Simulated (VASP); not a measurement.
# Ni (Fm-3m) in VASP: further runs

Ni is run at these levels: PBE; tasks: single point.

All numbers are computed with VASP 6.6.1; they aren't measurements. Logs are shortened: lines on timing, memory, paths and dates and some standing lists are left out, and cuts for length are marked.

### 1 The cell of the first run

The structure is cubic, space group Fm-3m (No. 225). The conventional cell has a = 3.423 Å, b = 3.423 Å, c = 3.423 Å, α = 90.00°, β = 90.00°, γ = 90.00°. Ni (site symmetry m-3m) has 12 Ni at 2.42 Å within 3.2 Å.

### 2 Single point, PBE, collinear spin, ferromagnetic start

Input file INCAR:

```
ALGO     = Normal         # electronic algorithm
EDIFF    = 1E-6           # SCF threshold, eV
ENCUT    = 600            # plane-wave cutoff, eV
GGA      = PE             # functional
GGA_COMPAT= False        
ISIF     = 2              # what is computed and relaxed
ISMEAR   = -1             # smearing method
ISPIN    = 2              # spin polarisation
LASPH    = True           # aspherical terms in the spheres
LCHARG   = False          # write CHGCAR
LMAXMIX  = 4              # l up to which the mixer works
LORBIT   = 11             # projections on sites
LREAL    = False          # projectors in reciprocal space
LWAVE    = False          # write WAVECAR
MAGMOM   = -0.8           # initial moments
NBANDS   = 15             # bands
NELM     = 200            # most SCF steps
PREC     = Accurate       # precision mode
SIGMA    = 0.1            # smearing width, eV
```

Input file KPOINTS:

```
k-points
0
Gamma
  8 8 8
```

Input file POSCAR:

```
Ni
1.0
    0.0000000000      1.7115700000      1.7115700000
    1.7115700000      0.0000000000      1.7115700000
    1.7115700000      1.7115700000      0.0000000000
Ni
1
Direct
    0.0000000000      0.0000000000      0.0000000000
```

Potentials or basis: VASP PAW PBE potentials, release 64 (Ni).

On the command line:

```bash
$ cat potpaw_PBE.64/Ni/POTCAR > POTCAR
$ mpirun -np 1 vasp_std > vasp.out
```

OUTCAR:

```text
EDIFF = 1E-6
   ENCUT = 600
   GGA = PE
   ISIF = 2
   ISMEAR = -1
   ISPIN = 2
   LASPH = True
   LORBIT = 11
   LREAL = False
   NELM = 200
   PREC = Accurate

 ion  position               nearest neighbor table
   1  0.000  0.000  0.000-

  LATTYP: Found a face centered cubic cell.
 ALAT       =     3.4231400000

  Lattice vectors:

 A1 = (   0.0000000000,   1.7115700000,   1.7115700000)
 A2 = (   1.7115700000,   0.0000000000,   1.7115700000)
 A3 = (   1.7115700000,   1.7115700000,   0.0000000000)

Analysis of symmetry for initial positions (statically):
=====================================================================
 Subroutine PRICEL returns:
 Original cell was already a primitive cell.

 Routine SETGRP: Setting up the symmetry group for a
 face centered cubic supercell.

 Subroutine GETGRP returns: Found 48 space group operations
 (whereof 48 operations were pure point group operations)
 out of a pool of 48 trial point group operations.

The static configuration has the point symmetry O_h .

Analysis of symmetry for dynamics (positions and initial velocities):
=====================================================================
 Subroutine PRICEL returns:
 Original cell was already a primitive cell.

 Routine SETGRP: Setting up the symmetry group for a
 face centered cubic supercell.

 Subroutine GETGRP returns: Found 48 space group operations
 (whereof 48 operations were pure point group operations)
 out of a pool of 48 trial point group operations.

The dynamic configuration has the point symmetry O_h .

Analysis of structural, dynamic, and magnetic symmetry:
=====================================================================
 Subroutine PRICEL returns:
 Original cell was already a primitive cell.

 Routine SETGRP: Setting up the symmetry group for a
 face centered cubic supercell.

 Subroutine GETGRP returns: Found 48 space group operations
 (whereof 48 operations were pure point group operations)
 out of a pool of 48 trial point group operations.

The overall configuration has the point symmetry O_h .

 Subroutine INISYM returns: Found 48 space group operations
 (whereof 48 operations are pure point group operations),
 and found     1 'primitive' translations

----------------------------------------------------------------------------------------

                                     Primitive cell

  volume of cell :      10.0280

  direct lattice vectors                    reciprocal lattice vectors
     0.000000000  1.711570000  1.711570000    -0.292129448  0.292129448  0.292129448
     1.711570000  0.000000000  1.711570000     0.292129448 -0.292129448  0.292129448
     1.711570000  1.711570000  0.000000000     0.292129448  0.292129448 -0.292129448

  length of vectors
     2.420525507  2.420525507  2.420525507     0.505983047  0.505983047  0.505983047

  position of ions in fractional coordinates (direct lattice)
     0.000000000  0.000000000  0.000000000

  ion indices of the primitive-cell ions
   primitive index   ion index
                 1           1

----------------------------------------------------------------------------------------

 KPOINTS: k-points

Automatic generation of k-mesh.
 Grid dimensions read from file:
 generate k-points for:    8    8    8

 Generating k-lattice:

  Cartesian coordinates                     Fractional coordinates (reciprocal lattice)
    -0.036516181  0.036516181  0.036516181     0.125000000  0.000000000  0.000000000
     0.036516181 -0.036516181  0.036516181     0.000000000  0.125000000  0.000000000
     0.036516181  0.036516181 -0.036516181     0.000000000  0.000000000  0.125000000

  Length of vectors
     0.063247881  0.063247881  0.063247881

  Shift w.r.t. Gamma in fractional coordinates (k-lattice)
     0.000000000  0.000000000  0.000000000

 Subroutine IBZKPT returns following result:
 ===========================================

 Found     29 irreducible k-points:

 Following reciprocal coordinates:
            Coordinates               Weight
  0.000000  0.000000  0.000000      1.000000
  0.125000  0.000000  0.000000      8.000000
  0.250000  0.000000  0.000000      8.000000
  0.375000  0.000000  0.000000      8.000000
  0.500000  0.000000  0.000000      4.000000
  0.125000  0.125000  0.000000      6.000000
[... 16 lines left out ...]
  0.500000  0.250000  0.125000     48.000000
 -0.375000  0.250000  0.125000     24.000000
 [... further k-points ...]
   k-points           NKPTS =     29   k-points in BZ     NKDIM =     29   number of bands    NBANDS=     15
   number of dos      NEDOS =    301   number of ions     NIONS =      1
   total plane-waves  NPLWV =   8000
   dimension x,y,z NGX =    20 NGY =   20 NGZ =   20
   dimension x,y,z NGXF=    40 NGYF=   40 NGZF=   40
   ions per type =               1
   NGX,Y,Z   is equivalent  to a cutoff of  13.74, 13.74, 13.74 a.u.
   NGXF,Y,Z  is equivalent  to a cutoff of  27.47, 27.47, 27.47 a.u.
 SYSTEM =  unknown system
   PREC   = accura    normal or accurate (medium, high low for compatibility)
   ISTART =      0    job   : 0-new  1-cont  2-samecut
   ICHARG =      2    charge: 1-file 2-atom 10-const
   ISPIN  =      2    spin polarized calculation?
   LNONCOLLINEAR =      F non collinear calculations
   LSORBIT =      F    spin-orbit coupling
   LASPH  =      T    aspherical Exc in radial PAW
   ENCUT  =  600.0 eV  44.10 Ry    6.64 a.u.   4.83  4.83  4.83*2*pi/ulx,y,z
   NELM   =    200;   NELMIN=  2; NELMDL= -5     # of ELM steps
   EDIFF  = 0.1E-05   stopping-criterion for ELM
   LREAL  =      F    real-space projection
   EDIFFG = 0.1E-04   stopping-criterion for IOM
   NSW    =      0    number of steps for IOM
   IBRION =     -1    ionic relax: 0-MD 1-quasi-New 2-CG
   NFREE  =      0    steps in history (QN), initial steepest desc. (CG)
   ISIF   =      2    stress and relaxation
   ISYM   =      2    0-nonsym 1-usesym 2-fastsym
   POTIM  = 0.5000    time-step for ionic-motion
   TEBEG  =    0.0;   TEEND  =   0.0 temperature during run
   PSTRESS=    0.0 pullay stress
   NELECT =      10.0000    total number of electrons
   NUPDOWN=      -1.0000    fix difference up-down
   EMIN   =  10.00;   EMAX   =-10.00  energy-range for DOS
   EFERMI =   0.00;   METHOD = LEGACY
   ISMEAR =    -1;   SIGMA  =   0.10  broadening in eV -4-tet -1-fermi 0-gaus
   EFERMI_NEDOS =   21; number of points for ismear=-14 and -15
   IALGO  =     38    algorithm
   IMIX   =      4    mixing-type and parameters
     AMIX     =   0.40;   BMIX     =  1.00
     AMIX_MAG =   1.60;   BMIX_MAG =  1.00
  volume/ion in A,a.u.               =      10.03        67.67
  Fermi-wavevector in a.u.,A,eV,Ry     =   1.635574  3.090786 36.396971  2.675102
  Thomas-Fermi vector in A             =   2.727024
   LORBIT       =     11    0 simple, 1 ext, 2 COOP (PROOUT), +10 PAW based schemes
   GGA     = PE    functional components
   LHFCALC =     F    Hartree Fock is set to
   AEXX    =    0.0000 exact exchange contribution
   IVDW    =     0    specifies the selected vdW correction
   LEPSILON=     F    determine dielectric tensor
   LRPA    =     F    only Hartree local field effects (RPA)
 spin polarized calculation
  energy-cutoff  :      600.00
  volume of cell :       10.03
 maximum number of plane-waves:       343
   NGX =  9   NGY =  9   NGZ =  9

 number of electron      10.0000000 magnetization      -0.8000000

 number of electron       9.9999993 magnetization      -0.6898526

 Free energy of the ion-electron system (eV)
  ---------------------------------------------------
  ext. energy  EPLUGINS =         0.00000000
  ---------------------------------------------------
  free energy    TOTEN  =        -5.44532455 eV

  energy without entropy =       -5.39498529  energy(sigma->0) =       -5.42015492

 E-fermi :  10.5613     XC(G=0): -13.7470

 val. band max:       10.5612827379   @ k =   0.5000   0.3750   0.1250
 cond. band min:      10.5651664639   @ k =   0.3750   0.3750   0.0000
 fundamental gap:      0.0038837260
 Fermi energy:        10.5613231392

 spin component 1

 k-point     1 :       0.0000    0.0000    0.0000
  band No.  band energies     occupation
      1       0.9715      1.00000
      2       8.6812      1.00000
      3       8.6812      1.00000
      4       8.6812      1.00000
      5       9.8462      0.99922
      6       9.8462      0.99922
      7      34.8583      0.00000
      8      39.4892      0.00000
      9      39.4892      0.00000
     10      39.4892      0.00000
     11      42.8745      0.00000
     12      42.8745      0.00000
     13      42.8745      0.00000
     14      45.3742      0.00000
     15      53.0174      0.00000
[... 397 lines left out ...]
 k-point    24 :      -0.3750    0.2500    0.1250
  band No.  band energies     occupation
      1       6.7248      1.00000
      2       7.5403      1.00000
      3       8.4149      1.00000
      4       9.2567      1.00000
      5      10.6854      0.22434
      6      14.4338      0.00000
      7      17.5968      0.00000
      8      27.4576      0.00000
      9      28.6809      0.00000
     10      37.5595      0.00000
     11      42.0269      0.00000
     12      49.4942      0.00000
     13      52.4755      0.00000
     14      53.2617      0.00000
     15      54.5802      0.00000

 [... further k-points ...]

 spin component 2

 k-point     1 :       0.0000    0.0000    0.0000
  band No.  band energies     occupation
      1       0.9769      1.00000
      2       7.8818      1.00000
      3       7.8818      1.00000
      4       7.8818      1.00000
      5       9.1828      1.00000
      6       9.1828      1.00000
      7      34.9867      0.00000
      8      39.4887      0.00000
      9      39.4887      0.00000
     10      39.4887      0.00000
     11      42.7317      0.00000
     12      42.7317      0.00000
     13      42.7317      0.00000
     14      45.4837      0.00000
     15      52.7582      0.00000
[... 397 lines left out ...]
 k-point    24 :      -0.3750    0.2500    0.1250
  band No.  band energies     occupation
      1       6.1860      1.00000
      2       7.0843      1.00000
      3       7.7815      1.00000
      4       8.5828      1.00000
      5       9.8403      0.99926
      6      14.1197      0.00000
      7      17.2086      0.00000
      8      27.3497      0.00000
      9      28.5399      0.00000
     10      37.5299      0.00000
     11      41.9561      0.00000
     12      49.4976      0.00000
     13      52.3797      0.00000
     14      52.9430      0.00000
     15      54.0956      0.00000

 [... further k-points ...]

------------------------ aborting loop because EDIFF is reached ----------------------------------------

  FORCE on cell =-STRESS in cart. coord.  units (eV):
  Direction    XX          YY          ZZ          XY          YZ          ZX
  --------------------------------------------------------------------------------------
  -------------------------------------------------------------------------------------
  Total        1.2793325      1.2793325      1.2793325      0.0000000      0.0000000      0.0000000
  in kB      204.3995929    204.3995929    204.3995929      0.0000000      0.0000000      0.0000000
  external PRESSURE =     204.3995929 kB  Pullay stress =       0.0000000 kB

 VOLUME and BASIS-vectors are now :
 -----------------------------------------------------------------------------
  energy-cutoff  :      600.00
  volume of cell :       10.03
      direct lattice vectors                 reciprocal lattice vectors
     0.000000000  1.711570000  1.711570000    -0.292129448  0.292129448  0.292129448
     1.711570000  0.000000000  1.711570000     0.292129448 -0.292129448  0.292129448
     1.711570000  1.711570000  0.000000000     0.292129448  0.292129448 -0.292129448

 POSITION                                       TOTAL-FORCE (eV/Angst)
 -----------------------------------------------------------------------------------
      0.00000      0.00000      0.00000         0.000000      0.000000      0.000000
 -----------------------------------------------------------------------------------
    total drift:                                0.000000      0.000000      0.000000

  FREE ENERGIE OF THE ION-ELECTRON SYSTEM (eV)
  ---------------------------------------------------
  free  energy   TOTEN  =        -5.4453245459 eV

  energy  without entropy=       -5.3949852948  energy(sigma->0) =       -5.42015492

 total charge

# of ion       s       p       d       tot
------------------------------------------
    1        0.536   0.581   8.348   9.466

 magnetization (x)

# of ion       s       p       d       tot
------------------------------------------
    1        0.003   0.022  -0.719  -0.693
```

Wall time 8.9 s (1 thread of Intel Xeon (Emerald Rapids), shared host); peak memory 0.13 GiB.

Results:

```yaml
Free_energy: -5.4453 eV
Pressure: 20.4 GPa
Net_moment: -0.69 μB per cell
Site_moments: Ni -0.69 μB
Valence_electrons_inside_the_program's_atomic_spheres: Ni 9.47
```

Caveat: the k points lie up to 0.40 Å⁻¹ apart.

### 3 Single point, PBE, collinear spin, ferromagnetic start

Input file INCAR:

```
SYSTEM = Ni
PREC = Accurate ; ENCUT = 600
EDIFF = 1E-6 ; ISMEAR = -1
SIGMA = 0.1 ; LREAL = .False.
LASPH = .True. ; NELM = 200
ALGO = Normal ; ISIF = 2
LWAVE = .False. ; LCHARG = .False.
ISPIN = 2 ; MAGMOM = 0.8
LORBIT = 11 ; LMAXMIX = 4
GGA = PE ; NBANDS = 15
GGA_COMPAT = .False.
```

Input file KPOINTS:

```
Automatic mesh
0
Gamma
  8 8 8
  0 0 0
```

POSCAR is that of step 2.

Potentials or basis: VASP PAW PBE potentials, release 64 (Ni).

On the command line:

```bash
$ cat potpaw_PBE.64/Ni/POTCAR > POTCAR
$ mpirun -np 1 vasp_std > vasp.out
```

It took 14 s on 1 thread of Intel Xeon 8481C, shared host; peak memory 0.14 GiB.

Results (log left out):

```yaml
Free_energy: -5.4453 eV
Pressure: 20.4 GPa
Net_moment: 0.69 μB per cell
Site_moments: Ni +0.69 μB
Valence_electrons_inside_the_program's_atomic_spheres: Ni 9.47
```

Levels at points of the mesh, in eV from the Fermi level:
Spin up:
| k point | band 2 | band 3 | band 4 | band 5 | band 6 | band 7 | band 8 | band 9 |
| --- | --- | --- | --- | --- | --- | --- | --- | --- |
| (0.00, 0.00, 0.00) | -2.68 | -2.68 | -2.68 | -1.38 | -1.38 | 24.43 | 28.93 | 28.93 |
| (0.50, 0.00, 0.00) | -2.68 | -2.68 | -0.62 | -0.62 | -0.44 | 6.26 | 22.88 | 26.13 |
| (0.50, 0.50, 0.00) | -4.67 | -0.58 | -0.46 | -0.46 | 2.51 | 9.96 | 15.61 | 15.61 |
Spin down:
| k point | band 2 | band 3 | band 4 | band 5 | band 6 | band 7 | band 8 | band 9 |
| --- | --- | --- | --- | --- | --- | --- | --- | --- |
| (0.00, 0.00, 0.00) | -1.88 | -1.88 | -1.88 | -0.72 | -0.72 | 24.30 | 28.93 | 28.93 |
| (0.50, 0.00, 0.00) | -2.00 | -2.00 | -0.47 | 0.20 | 0.20 | 6.73 | 22.76 | 26.25 |
| (0.50, 0.50, 0.00) | -4.02 | 0.11 | 0.46 | 0.46 | 2.50 | 10.25 | 15.65 | 15.65 |

Caveat: the k points lie up to 0.40 Å⁻¹ apart.
